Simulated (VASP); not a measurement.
# BaN: single point with PBE

BaN:

```xyz
2
Lattice="5.5058 0.0000 0.0000 -2.7529 4.7681 0.0000 0.0000 0.0000 4.4619" Properties=species:S:1:pos:R:3 pbc="T T T"
Ba    0.0000    0.0000    2.2309
N     0.0000    0.0000    0.0000
```

The cell was generated, and may not be a known phase.

```
Program                : VASP 6.6.1
Task                   : single point
Functional             : PBE
Potentials or basis    : VASP PAW PBE potentials, release 64 (Ba_sv, N)
Cutoff                 : 600 eV
k mesh                 : 6 × 6 × 4
Occupations            : gaussian, width 0.1 eV
Spin                   : collinear spin, ferromagnetic start
Starting moments       : [0.0, 1.0] μB
Dipole correction      : no
Further INCAR settings : ALGO = Normal; EDIFF = 1e-06; NBANDS = 18
```

```
Pressure                                              : 1.8 GPa
Net moment                                            : 0.51 μB per cell
Site moments                                          : Ba +0.12; N +0.33 μB
Valence electrons inside the program's atomic spheres : Ba 8.20; N 3.56
```

Stress tensor (GPa, compression positive):
```
0.34 0.00 0.00
0.00 0.34 0.00
0.00 0.00 4.83
```

Levels at points of the mesh, in eV from the Fermi level:
Spin up:
```csv
k point,band 4,band 5,band 6,band 7,band 8,band 9,band 10,band 11,band 12,band 13
"(0.00, 0.00, 0.00)",-12.96,-12.25,-0.35,-0.35,-0.09,1.95,2.69,2.69,4.58,4.58
"(0.50, 0.00, 0.00)",-12.97,-12.24,-0.63,-0.40,1.24,1.95,2.60,3.87,3.95,4.04
"(0.00, 0.00, 0.50)",-12.90,-7.62,-2.89,-1.51,-1.51,1.05,2.92,3.13,3.13,7.28
"(0.50, 0.00, 0.50)",-12.91,-7.62,-2.88,-1.78,-1.57,2.08,3.52,4.19,4.54,4.76
```
Spin down:
```
           k point  band 5  band 6  band 7  band 8  band 9  band 10
(0.00, 0.00, 0.00)  -11.58   -0.07   -0.07   -0.06    2.72     2.72
(0.50, 0.00, 0.00)  -11.57   -0.41   -0.13    1.27    2.69     3.16
(0.00, 0.00, 0.50)   -7.25   -1.84   -1.28   -1.28    1.09     2.92
(0.50, 0.00, 0.50)   -7.24   -1.83   -1.57   -1.34    2.12     3.56
```

It took 100 s on 1 thread of Intel(R) Xeon(R) Processor (Emerald Rapids), on a shared host, peak memory 0.37 GiB.

Caveat: spin-orbit coupling is left out, which moves the levels of the heavy elements.
